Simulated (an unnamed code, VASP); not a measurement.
MnPt2: VASP beside the unnamed code

```
CELL_PARAMETERS angstrom
2.85840 0.00000 0.00000
-1.42920 2.47545 0.00000
0.00000 0.00000 6.53250
ATOMIC_POSITIONS crystal
Pt 0.66667 0.33333 0.31621
Pt 0.33333 0.66667 0.68379
Mn 0.00000 0.00000 0.00000
```

Alike in both runs: task single point; functional PBE; k mesh 11 × 11 × 4; occupations gaussian, width 0.014 eV; collinear spin.

|  | VASP | unnamed code |
| --- | --- | --- |
| version | VASP 6.6.1 | unnamed code |
| potentials or method | VASP PAW PBE potentials, release 64 (Pt, Mn_pv) | unnamed-code PAW |
| plane-wave cutoff (eV) | 520 | 420 |
| valence electrons in the cell | 33 | 51 |

VASP gave:

| Quantity | Value |
| --- | --- |
| gap on the k mesh at the Fermi level (eV) | none |
| pressure (GPa) | -0.4 |
| traceless stress, the component that is largest in VASP (GPa) | 1.88 |
| rms of the force components (eV/Å) | 0.018 |
| net moment per atom (μB) | 1.54 |
| size of the moment on the site where the two differ most (μB) | 3.79 |

Problem. What did the unnamed code give for the same quantities?

Solution. gap on the k mesh at the Fermi level (eV): none; pressure (GPa): -0.2; traceless stress, the component that is largest in VASP (GPa): 1.83; rms of the force components (eV/Å): 0.014; net moment per atom (μB): 1.54; size of the moment on the site where the two differ most (μB): 3.77.

Site moments also hang on the region over which each program counts them. Atom by atom the forces differ by 0.004 eV/Å (rms over components). A gap of «none» marks a metal or a gap that the smearing closes. With one functional, cell and mesh, what is left measures potentials, basis and numerics. VASP's potentials hold 33 valence electrons a cell and the unnamed code's 51, so a difference there can come from the potentials and not from the codes.

Neither program's run includes spin-orbit coupling.

Cost of the runs:

- unnamed code: 18 s of wall time on 2 threads of an Arm Neoverse N1, started by `dft run input.yaml --threads 2 --pin off --max-ram 5632MiB --backend cpu --events-out ev --progress --plain --runs-dir out`.

Each time is that of a single run on a host shared with other jobs, which can slow it. A time includes anything else that the run computed. The unnamed code was a development build. These times show the scale of the cost.
